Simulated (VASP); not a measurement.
A run of VASP 6.6.1 is set up as follows.

Contents of INCAR:

```
ALGO     = Normal         # electronic algorithm
DIPOL    = 0.5 0.5 0.306
EDIFF    = 1E-6           # SCF threshold, eV
ENCUT    = 400            # plane-wave cutoff, eV
GGA      = PS             # functional
GGA_COMPAT= False        
IDIPOL   = 3            
ISIF     = 2              # what is computed and relaxed
ISMEAR   = -1             # smearing method
LASPH    = True           # aspherical terms in the spheres
LCHARG   = False          # write CHGCAR
LDIPOL   = True         
LREAL    = False          # projectors in reciprocal space
LWAVE    = False          # write WAVECAR
NBANDS   = 15             # bands
NELM     = 120            # most SCF steps
NELMDL   = -8           
PREC     = Accurate       # precision mode
SIGMA    = 0.02           # smearing width, eV
```

File KPOINTS:

```
k-points
0
Gamma
  6 6 1
```

POSCAR

```
SiTeS
1.0
    3.5392658533      0.0000000000      0.0000000000
   -1.7696329266      3.0650941397      0.0000000000
    0.0000000000      0.0000000000     29.4439324216
Si S Te
1 1 1
Direct
    0.0000000000      0.0000000000      0.3106656095
    0.3333333333      0.6666666667      0.3531370927
    0.6666666667      0.3333333333      0.2531943761
```

Potentials or basis: VASP PAW PBE potentials, release 64 (Si, S, Te).

Command:

```bash
$ cat potpaw_PBE.64/Si/POTCAR potpaw_PBE.64/S/POTCAR potpaw_PBE.64/Te/POTCAR > POTCAR
$ mpirun -np 1 vasp_std > vasp.out
```

Task: Predict the band gap on the k mesh.

Result: Zero (bands 8 and 9 overlap by 0.90 eV).

Task: Predict the largest force.

Result: 0.184 eV/Å.

Forces in eV/Å, atoms in the order of the input:
```
Si   0.000  0.000  0.184
S    0.000  0.000 -0.058
Te   0.000  0.000 -0.126
```

Caveat: the PAW data sets were made with another functional, which shifts forces and pressure a little; spin-orbit coupling is left out, which moves the levels of the heavy elements.

Timing: the PBEsol single point behind this (3 atoms in its input) needed 1.9 min of wall time on one MPI rank of Intel Xeon (Emerald Rapids). The host was shared with other jobs, which can slow a run.
